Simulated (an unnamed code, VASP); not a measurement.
Two plane-wave programs on Al2Ru

File POSCAR:

```
Al2Ru
1.0
    0.0000000000      3.9898374997      4.3915250777
    2.3524746913      0.0000000000      4.3915250777
    2.3524746913      3.9898374997      0.0000000000
Al Ru
4 2
Direct
    0.0790610300      0.4209389700      0.0790610300
    0.4209389700      0.0790610300      0.4209389700
    0.1709389700      0.8290610300      0.1709389700
    0.8290610300      0.1709389700      0.8290610300
    0.7500000000      0.7500000000      0.7500000000
    0.5000000000      0.5000000000      0.5000000000
```

Contents of INCAR.step1:

```
SYSTEM = Al2Ru
PREC = Accurate
ENCUT = 520
ISMEAR = 0
SIGMA = 0.01
LREAL = .FALSE.
LASPH = .TRUE.
NELM = 60
NBANDS = 29
GGA = PE
ALGO = Normal
EDIFF = 1E-4
LWAVE = .TRUE.
LCHARG = .FALSE.
```

The input INCAR.step2:

```
SYSTEM = Al2Ru
PREC = Accurate
ENCUT = 520
EDIFF = 1E-6
ISMEAR = 0
SIGMA = 0.01
LREAL = .FALSE.
LASPH = .TRUE.
NELM = 60
ALGO = Normal
ISIF = 2
LWAVE = .FALSE.
LCHARG = .FALSE.
METAGGA = R2SCAN
LMIXTAU = .TRUE.
NBANDS = 29
ISTART = 1
```

Contents of KPOINTS:

```
regular mesh
0
G
  12 12 12
  0 0 0
```

Input for the unnamed code:

```yaml
crystal:
  lattice:
    - [0.0, 3.9898374997, 4.3915250777]
    - [2.3524746913, 0.0, 4.3915250777]
    - [2.3524746913, 3.9898374997, 0.0]
  atoms:
    - { symbol: Al, position: [0.07906103, 0.42093897, 0.07906103] }
    - { symbol: Al, position: [0.42093897, 0.07906103, 0.42093897] }
    - { symbol: Al, position: [0.17093897, 0.82906103, 0.17093897] }
    - { symbol: Al, position: [0.82906103, 0.17093897, 0.82906103] }
    - { symbol: Ru, position: [0.75, 0.75, 0.75] }
    - { symbol: Ru, position: [0.5, 0.5, 0.5] }
basis:
  ecutwfc: 500
kpoints:
  mp_grid: { grid: [12, 12, 12] }
hamiltonian:
  xc: r2scan
scf:
  occupations: { method: gaussian, width: 0.01 }
output:
  forces: true
  stress: true
  eigenvalues: true
```

Alike in both runs: task single point; functional r2SCAN; k mesh 12 × 12 × 12; occupations gaussian, width 0.01 eV; no spin polarisation.

|  | VASP | unnamed code |
| --- | --- | --- |
| version | VASP 6.6.1 | unnamed code |
| potentials or method | VASP PAW PBE potentials, release 64 (Al, Ru_pv) | scalar-relativistic, plane waves, PAW |
| plane-wave cutoff (eV) | 520 | 500 |
| valence electrons in the cell | 40 | 44 |

```csv
,VASP,unnamed code,unnamed code less VASP
gap on the k mesh at the Fermi level (eV),0.17,0.17,-0.006
least direct gap on the mesh (eV),1.32,1.32,-0.002
pressure (GPa),-0.1,0.0,+0.11
```

VASP's potentials were made for PBE, not for r2SCAN. VASP's potentials hold 40 valence electrons a cell and the unnamed code's 44, so a difference there can come from the potentials and not from the codes.

Time and hardware:

|  | unnamed code | VASP |
| --- | --- | --- |
| wall time | 88 s | not given |
| run on | 1 thread | 1 core |
| processor | Arm Neoverse V2 | virtual AMD Turin |
| launch command | `dft run input.yaml --threads 1 --pin off --max-ram 2560MiB --backend cpu --events-out ev --progress --plain --runs-dir out` | `mpirun -np 1 vasp_std > vasp.out` |

Each run was timed once on a host shared with other jobs, which can slow it. A run may also have computed things that aren't shown. The unnamed code was a development build. These times show the scale of the cost.
